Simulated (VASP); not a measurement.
# GaN (P6_3mc) in VASP: settings compared

Aim: see how the results for GaN move with the level of theory and the settings. Levels: r2SCAN, HSE06. Tasks: single point.

All numbers are computed with VASP 6.6.1; they aren't measurements. Logs are shortened: lines on timing, memory, paths and dates and some standing lists are left out, and cuts for length are marked.

## (1) The cell of the first run

It takes space group P6_3mc (No. 186, hexagonal). Conventional cell: a = 3.371 Å, b = 3.371 Å, c = 5.040 Å, α = 90.00°, β = 90.00°, γ = 120.00°. Ga (site symmetry 3m) has 4 N at 1.96 to 2.03 Å within 2.6 Å. N (site symmetry 3m) has 4 Ga at 1.96 to 2.03 Å within 2.6 Å.

## (2) Single point, r2SCAN (epitaxial xy strain +5.9%)

File POSCAR:

```
GaN
1.0
    3.3712737215      0.0000000000      0.0000000000
   -1.6856368608      2.9196086859      0.0000000000
    0.0000000000      0.0000000000      5.0401628547
Ga N
2 2
Direct
    0.3333333333      0.6666666667     -0.0070312451
    0.6666666667      0.3333333333      0.4929687549
    0.3333333333      0.6666666667      0.3820312451
    0.6666666667      0.3333333333      0.8820312451
```

File INCAR.step1:

```
SYSTEM = GaN
  PREC = Accurate
  ENCUT = 520
  ISMEAR = 0
  SIGMA = 0.01
  LREAL = .FALSE.
  LASPH = .TRUE.
  NELM = 80
  NBANDS = 26
  GGA = PE
  ALGO = Normal
  EDIFF = 1E-4
  LWAVE = .TRUE.
  LCHARG = .FALSE.
```

File INCAR.step2:

```
SYSTEM = GaN
  PREC = Accurate
  ENCUT = 520
  EDIFF = 1E-6
  ISMEAR = 0
  SIGMA = 0.01
  LREAL = .FALSE.
  LASPH = .TRUE.
  NELM = 80
  ALGO = Normal
  ISIF = 2
  LWAVE = .FALSE.
  LCHARG = .FALSE.
  METAGGA = R2SCAN
  LMIXTAU = .TRUE.
  NBANDS = 26
  ISTART = 1
```

File KPOINTS:

```
regular mesh
0
G
  12 12 6
  0 0 0
```

Potentials or basis: VASP PAW PBE potentials, release 64 (Ga_d, N).

Started as:

```sh
$ cat potpaw_PBE.64/Ga_d/POTCAR potpaw_PBE.64/N/POTCAR > POTCAR
$ cp INCAR.step1 INCAR
$ mpirun -np 1 vasp_std > vasp.out
$ cp INCAR.step2 INCAR
$ mpirun -np 1 vasp_std > vasp.out
```

OUTCAR:

```text
SYSTEM = GaN
   PREC = Accurate
   ENCUT = 520
   EDIFF = 1E-6
   ISMEAR = 0
   LREAL = .FALSE.
   LASPH = .TRUE.
   NELM = 80
   ISIF = 2
   METAGGA = R2SCAN
   ISTART = 1

 ion  position               nearest neighbor table
   1  0.333  0.667  0.993-   3 1.96   4 2.03   4 2.03   4 2.03
   2  0.667  0.333  0.493-   4 1.96   3 2.03   3 2.03   3 2.03
   3  0.333  0.667  0.382-   1 1.96   2 2.03   2 2.03   2 2.03
   4  0.667  0.333  0.882-   2 1.96   1 2.03   1 2.03   1 2.03

  LATTYP: Found a hexagonal cell.
 ALAT       =     3.3712737215
 C/A-ratio  =     1.4950322255

  Lattice vectors:

 A1 = (   3.3712737215,   0.0000000000,   0.0000000000)
 A2 = (  -1.6856368608,   2.9196086859,   0.0000000000)
 A3 = (   0.0000000000,   0.0000000000,   5.0401628547)

Analysis of symmetry for initial positions (statically):
=====================================================================
 Subroutine PRICEL returns:
 Original cell was already a primitive cell.

 Routine SETGRP: Setting up the symmetry group for a
 hexagonal supercell.

 Subroutine GETGRP returns: Found 12 space group operations
 (whereof  6 operations were pure point group operations)
 out of a pool of 24 trial point group operations.

The static configuration has the point symmetry C_3v.
 The point group associated with its full space group is C_6v.

Analysis of symmetry for dynamics (positions and initial velocities):
=====================================================================
 Subroutine PRICEL returns:
 Original cell was already a primitive cell.

 Routine SETGRP: Setting up the symmetry group for a
 hexagonal supercell.

 Subroutine GETGRP returns: Found 12 space group operations
 (whereof  6 operations were pure point group operations)
 out of a pool of 24 trial point group operations.

The dynamic configuration has the point symmetry C_3v.
 The point group associated with its full space group is C_6v.

 Subroutine INISYM returns: Found 12 space group operations
 (whereof  6 operations are pure point group operations),
 and found     1 'primitive' translations

----------------------------------------------------------------------------------------

                                     Primitive cell

  volume of cell :      49.6093

  direct lattice vectors                    reciprocal lattice vectors
     3.371273722  0.000000000  0.000000000     0.296623793  0.171255827  0.000000000
    -1.685636861  2.919608686  0.000000000     0.000000000  0.342511654  0.000000000
     0.000000000  0.000000000  5.040162855     0.000000000  0.000000000  0.198406287

  length of vectors
     3.371273722  3.371273721  5.040162855     0.342511654  0.342511654  0.198406287

  position of ions in fractional coordinates (direct lattice)
     0.333333333  0.666666667  0.992968755
     0.666666667  0.333333333  0.492968755
     0.333333333  0.666666667  0.382031245
     0.666666667  0.333333333  0.882031245

  ion indices of the primitive-cell ions
   primitive index   ion index
                 1           1
                 2           2
                 3           3
                 4           4

----------------------------------------------------------------------------------------

 KPOINTS: regular mesh

Automatic generation of k-mesh.
 Grid dimensions read from file:
 generate k-points for:   12   12    6

 Generating k-lattice:

  Cartesian coordinates                     Fractional coordinates (reciprocal lattice)
     0.024718649  0.014271319  0.000000000     0.083333333  0.000000000  0.000000000
     0.000000000  0.028542638  0.000000000     0.000000000  0.083333333  0.000000000
     0.000000000  0.000000000  0.033067715     0.000000000  0.000000000  0.166666667

  Length of vectors
     0.028542638  0.028542638  0.033067715

  Shift w.r.t. Gamma in fractional coordinates (k-lattice)
     0.000000000  0.000000000  0.000000000

 Subroutine IBZKPT returns following result:
 ===========================================

 Found     76 irreducible k-points:

 Following reciprocal coordinates:
            Coordinates               Weight
  0.000000  0.000000  0.000000      1.000000
  0.083333  0.000000  0.000000      6.000000
  0.166667  0.000000  0.000000      6.000000
  0.250000  0.000000  0.000000      6.000000
  0.333333  0.000000  0.000000      6.000000
  0.416667  0.000000  0.000000      6.000000
[... 16 lines left out ...]
  0.250000  0.000000  0.166667     12.000000
  0.333333  0.000000  0.166667     12.000000
 [... further k-points ...]
   k-points           NKPTS =     76   k-points in BZ     NKDIM =     76   number of bands    NBANDS=     26
   number of dos      NEDOS =    301   number of ions     NIONS =      4
   total plane-waves  NPLWV =  31360
   dimension x,y,z NGX =    28 NGY =   28 NGZ =   40
   dimension x,y,z NGXF=    56 NGYF=   56 NGZF=   80
   ions per type =               2   2
   NGX,Y,Z   is equivalent  to a cutoff of  13.81, 13.81, 13.19 a.u.
   NGXF,Y,Z  is equivalent  to a cutoff of  27.62, 27.62, 26.39 a.u.
 SYSTEM =  GaN
   PREC   = accura    normal or accurate (medium, high low for compatibility)
   ISTART =      1    job   : 0-new  1-cont  2-samecut
   ICHARG =      0    charge: 1-file 2-atom 10-const
   ISPIN  =      1    spin polarized calculation?
   LNONCOLLINEAR =      F non collinear calculations
   LSORBIT =      F    spin-orbit coupling
   LASPH  =      T    aspherical Exc in radial PAW
   ENCUT  =  520.0 eV  38.22 Ry    6.18 a.u.   6.27  6.27  9.37*2*pi/ulx,y,z
   NELM   =     80;   NELMIN=  2; NELMDL=  0     # of ELM steps
   EDIFF  = 0.1E-05   stopping-criterion for ELM
   LREAL  =      F    real-space projection
   EDIFFG = 0.1E-04   stopping-criterion for IOM
   NSW    =      0    number of steps for IOM
   IBRION =     -1    ionic relax: 0-MD 1-quasi-New 2-CG
   NFREE  =      0    steps in history (QN), initial steepest desc. (CG)
   ISIF   =      2    stress and relaxation
   ISYM   =      2    0-nonsym 1-usesym 2-fastsym
   POTIM  = 0.5000    time-step for ionic-motion
   TEBEG  =    0.0;   TEEND  =   0.0 temperature during run
   PSTRESS=    0.0 pullay stress
   NELECT =      36.0000    total number of electrons
   NUPDOWN=      -1.0000    fix difference up-down
   EMIN   =  10.00;   EMAX   =-10.00  energy-range for DOS
   EFERMI =   0.00;   METHOD = LEGACY
   ISMEAR =     0;   SIGMA  =   0.01  broadening in eV -4-tet -1-fermi 0-gaus
   EFERMI_NEDOS =   21; number of points for ismear=-14 and -15
   IALGO  =     38    algorithm
   IMIX   =      4    mixing-type and parameters
     AMIX     =   0.40;   BMIX     =  1.00
     AMIX_MAG =   1.60;   BMIX_MAG =  1.00
  volume/ion in A,a.u.               =      12.40        83.70
  Fermi-wavevector in a.u.,A,eV,Ry     =   1.471142  2.780055 29.446527  2.164259
  Thomas-Fermi vector in A             =   2.586314
   LORBIT       =      0    0 simple, 1 ext, 2 COOP (PROOUT), +10 PAW based schemes
   METAGGA = R2SCAN    functional components
   LHFCALC =     F    Hartree Fock is set to
   AEXX    =    0.0000 exact exchange contribution
   IVDW    =     0    specifies the selected vdW correction
   LEPSILON=     F    determine dielectric tensor
   LRPA    =     F    only Hartree local field effects (RPA)
 non-spin polarized calculation
 Gauss-broadening in eV      SIGMA  =   0.01
  energy-cutoff  :      520.00
  volume of cell :       49.61
 maximum number of plane-waves:      1375
 NGX is ok and might be reduce to    28

 number of electron      35.9999995 magnetization

 Free energy of the ion-electron system (eV)
  ---------------------------------------------------
  ext. energy  EPLUGINS =         0.00000000
  ---------------------------------------------------
  free energy    TOTEN  =       -43.45838576 eV

  energy without entropy =      -43.45838576  energy(sigma->0) =      -43.45838576

 E-fermi :   4.5155     XC(G=0): -12.1575

 val. band max:        4.4020082402   @ k =   0.0000   0.0000   0.0000
 cond. band min:       5.9547090339   @ k =   0.0000   0.0000   0.0000
 fundamental gap:      1.5527007937
 Fermi energy:         4.5155096623

 k-point     1 :       0.0000    0.0000    0.0000
  band No.  band energies     occupation
      1     -11.8959      2.00000
      2     -11.1345      2.00000
      3      -9.5910      2.00000
      4      -9.5900      2.00000
      5      -9.5900      2.00000
      6      -9.5298      2.00000
[... 18 lines left out ...]
     25      15.5966      0.00000
     26      16.6138      0.00000

 k-point     2 :       0.0833    0.0000    0.0000
  band No.  band energies     occupation
      1     -11.8428      2.00000
      2     -11.1239      2.00000
      3      -9.5863      2.00000
      4      -9.5834      2.00000
      5      -9.5655      2.00000
      6      -9.5236      2.00000
[... 18 lines left out ...]
     25      15.7650      0.00000
     26      16.5417      0.00000

 k-point     3 :       0.1667    0.0000    0.0000
  band No.  band energies     occupation
      1     -11.6995      2.00000
      2     -11.0976      2.00000
      3      -9.5679      2.00000
      4      -9.5675      2.00000
      5      -9.5163      2.00000
      6      -9.4937      2.00000
[... 18 lines left out ...]
     25      16.1806      0.00000
     26      16.2299      0.00000

 k-point     4 :       0.2500    0.0000    0.0000
  band No.  band energies     occupation
      1     -11.5114      2.00000
      2     -11.0682      2.00000
      3      -9.5520      2.00000
      4      -9.5497      2.00000
      5      -9.4867      2.00000
      6      -9.4580      2.00000
[... 18 lines left out ...]
     25      15.8554      0.00000
     26      16.6753      0.00000
[... 496 lines left out ...]
      1     -11.6282      2.00000
      2     -11.1051      2.00000
      3      -9.5703      2.00000
      4      -9.5657      2.00000
      5      -9.5212      2.00000
      6      -9.5013      2.00000
[... 18 lines left out ...]
     25      15.5513      0.00000
     26      15.9153      0.00000

 k-point    23 :       0.2500    0.0000    0.1667
  band No.  band energies     occupation
      1     -11.4527      2.00000
      2     -11.0698      2.00000
      3      -9.5540      2.00000
      4      -9.5471      2.00000
      5      -9.4988      2.00000
      6      -9.4653      2.00000
[... 18 lines left out ...]
     25      15.5443      0.00000
     26      16.4815      0.00000

 k-point    24 :       0.3333    0.0000    0.1667
  band No.  band energies     occupation
      1     -11.2947      2.00000
      2     -11.0432      2.00000
      3      -9.5454      2.00000
      4      -9.5357      2.00000
      5      -9.4780      2.00000
      6      -9.4302      2.00000
[... 18 lines left out ...]
     25      15.7021      0.00000
     26      17.1065      0.00000

 [... further k-points ...]

------------------------ aborting loop because EDIFF is reached ----------------------------------------

  FORCE on cell =-STRESS in cart. coord.  units (eV):
  Direction    XX          YY          ZZ          XY          YZ          ZX
  --------------------------------------------------------------------------------------
  -------------------------------------------------------------------------------------
  Total       -6.2336804     -6.2336804      0.2856545      0.0000000     -0.0000000     -0.0000000
  in kB     -201.3222996   -201.3222996      9.2254689      0.0000000     -0.0000000     -0.0000000
  external PRESSURE =    -131.1397101 kB  Pullay stress =       0.0000000 kB

 VOLUME and BASIS-vectors are now :
 -----------------------------------------------------------------------------
  energy-cutoff  :      520.00
  volume of cell :       49.61
      direct lattice vectors                 reciprocal lattice vectors
     3.371273722  0.000000000  0.000000000     0.296623793  0.171255827  0.000000000
    -1.685636861  2.919608686  0.000000000     0.000000000  0.342511654  0.000000000
     0.000000000  0.000000000  5.040162855     0.000000000  0.000000000  0.198406287

 POSITION                                       TOTAL-FORCE (eV/Angst)
 -----------------------------------------------------------------------------------
     -0.00000      1.94641      5.00472        -0.000000      0.000000     -0.016451
      1.68564      0.97320      2.48464         0.000000     -0.000000     -0.016451
     -0.00000      1.94641      1.92550         0.000000     -0.000000      0.016451
      1.68564      0.97320      4.44558         0.000000      0.000000      0.016451
 -----------------------------------------------------------------------------------
    total drift:                                0.000001      0.000001      0.036739

  FREE ENERGIE OF THE ION-ELECTRON SYSTEM (eV)
  ---------------------------------------------------
  free  energy   TOTEN  =       -43.4583857607 eV

  energy  without entropy=      -43.4583857607  energy(sigma->0) =      -43.45838576
```

Run time: 13 min. Hardware: 1 thread of Intel Xeon 8259CL, shared host; peak memory 0.23 GiB.

What came out:

```yaml
Free_energy: -43.4584 eV
Pressure: -13.1 GPa
Largest_force: 0.016 eV/Å
Band_gap_on_the_k_mesh: 1.55 eV
```

Forces in eV/Å, atoms in the order of the input:
```
Ga   0.000  0.000 -0.016
Ga   0.000  0.000 -0.016
N    0.000  0.000  0.016
N    0.000  0.000  0.016
```

Levels at points of the mesh, in eV from the valence-band top:
| k point | band 16 | band 17 | band 18 | band 19 | band 20 | band 21 |
| --- | --- | --- | --- | --- | --- | --- |
| (0.00, 0.00, 0.00) | -0.30 | -0.30 | 0.00 | 1.55 | 3.16 | 9.19 |
| (0.50, 0.00, 0.00) | -3.07 | -2.11 | -1.11 | 4.47 | 5.34 | 6.79 |
| (0.00, 0.00, 0.50) | -0.92 | -0.92 | -0.92 | 3.74 | 3.74 | 8.85 |
| (0.50, 0.00, 0.50) | -2.17 | -1.58 | -1.58 | 4.53 | 4.53 | 7.80 |

Caveat: the cell differs from its parent crystal (epitaxial xy strain +5.9%); the stress differs along the axes, from -20 to 1 GPa; the PAW data sets were made with another functional, which shifts forces and pressure a little.

## (3) Single point, HSE06 (epitaxial xy strain +5.9%)

POSCAR is that of step 2.

File INCAR.step1:

```
ALGO = Normal
EDIFF = 1E-5
ENCUT = 520
GGA = PE
ISIF = 2
ISMEAR = 0
KPAR = 2
LASPH = T
LCHARG = F
LREAL = F
LWAVE = T
NBANDS = 26
NELM = 60
PREC = Accurate
SIGMA = 0.01
```

File INCAR.step2:

```
ALGO = Normal
EDIFF = 1E-6
ENCUT = 520
GGA = PE
HFSCREEN = 0.2079
ISIF = 2
ISMEAR = 0
ISTART = 1
KPAR = 2
LASPH = T
LCHARG = F
LHFCALC = T
LREAL = F
LWAVE = F
NBANDS = 26
NELM = 60
PREC = Accurate
PRECFOCK = Normal
SIGMA = 0.01
```

File KPOINTS:

```
k-points
0
Gamma
  6 6 4
```

Potentials or basis: VASP PAW PBE potentials, release 64 (Ga_d, N).

Started as:

```sh
$ cat potpaw_PBE.64/Ga_d/POTCAR potpaw_PBE.64/N/POTCAR > POTCAR
$ cp INCAR.step1 INCAR
$ mpirun -np 2 vasp_std > vasp.out
$ cp INCAR.step2 INCAR
$ mpirun -np 2 vasp_std > vasp.out
```

Run time: 64 min. Hardware: 2 MPI ranks of Intel Xeon Platinum 8488C (Sapphire Rapids), shared host; peak memory 0.31 GiB.

The run converged. Its results:

* Free energy: -29.1308 eV
* Pressure: -14.0 GPa
* Band gap on the k mesh: 2.37 eV

Stress tensor (GPa, compression positive):
```
-20.94   0.00   0.00
  0.00 -20.94   0.00
  0.00   0.00  -0.24
```

Levels at points of the mesh, in eV from the valence-band top:
```csv
k point,band 16,band 17,band 18,band 19,band 20,band 21
"(0.00, 0.00, 0.00)",-0.27,-0.27,0.00,2.37,4.01,10.05
"(0.50, 0.00, 0.00)",-3.18,-2.23,-1.12,5.26,6.25,7.62
"(0.00, 0.00, 0.50)",-0.93,-0.93,-0.93,4.61,4.61,9.74
"(0.50, 0.00, 0.50)",-2.24,-1.65,-1.65,5.33,5.33,8.74
```

Caveat: the cell differs from its parent crystal (epitaxial xy strain +5.9%); the stress differs along the axes, from -21 to -0 GPa; the PAW data sets were made with another functional, which shifts forces and pressure a little.
